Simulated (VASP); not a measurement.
Input of a VASP 6.6.1 run:

INCAR

```
ALGO = Normal ; EDIFF = 1E-6
ENCUT = 600 ; GGA_COMPAT = False
ISIF = 2 ; ISMEAR = 1
LASPH = True ; LCHARG = False
LREAL = False ; LWAVE = False
NBANDS = 33 ; NELM = 120
PREC = Accurate ; SIGMA = 0.01
```

Contents of KPOINTS:

```
k-points
0
Gamma
  4 4 6
```

The input POSCAR:

```
TiO2
1.0
    4.5272356415      0.0000000000      0.0000000000
    0.0000000000      4.5272356415      0.0000000000
    0.0000000000      0.0000000000      2.9574000000
Ti O
2 4
Direct
    0.0000000000      0.0000000000      0.0000000000
    0.5000000000      0.5000000000      0.5000000000
    0.3043071213      0.3043071213      0.0000000000
    0.1956928787      0.8043071213      0.5000000000
    0.6956928787      0.6956928787      0.0000000000
    0.8043071213      0.1956928787      0.5000000000
```

Potentials or basis: VASP PAW LDA potentials, release 64 (Ti_sv, O).

Command:

```sh
$ cat potpaw_LDA.64/Ti_sv/POTCAR potpaw_LDA.64/O/POTCAR > POTCAR
$ mpirun -np 1 vasp_std > vasp.out
```

(1) Predict the largest force.

(2) What does it give for the pressure?

## Answers

(1) 0.031 eV/Å.

(2) -0.9 GPa.

**Measured values to compare with.**

“Shallow Valence Band of Rutile GeO2 and P-type Doping”, 2020, arxiv:2011.08928 quotes, for a bulk crystal of TiO2 at 1.6 K: band gap 3.03 eV (direct).

Against the measured gap of TiO2, 3.03 eV (direct; 1.6 K; quoted in “Shallow Valence Band of Rutile GeO2 and P-type Doping”, 2020, arxiv:2011.08928), the calculated 1.80 eV is off by -1.23 eV. 2 values of this kind are on record in papers (3.03 to 3.05 eV); this one was drawn at random among those near their median. The value is that of LDA on a finite k mesh, which can miss the band edges, without temperature or zero-point motion. Semilocal functionals fall short of measured gaps as a rule.

Timing: the LDA single point behind this (6 atoms in its input) took 39 s of wall time on one MPI rank of Intel Xeon 8259CL. The host was shared with other jobs.
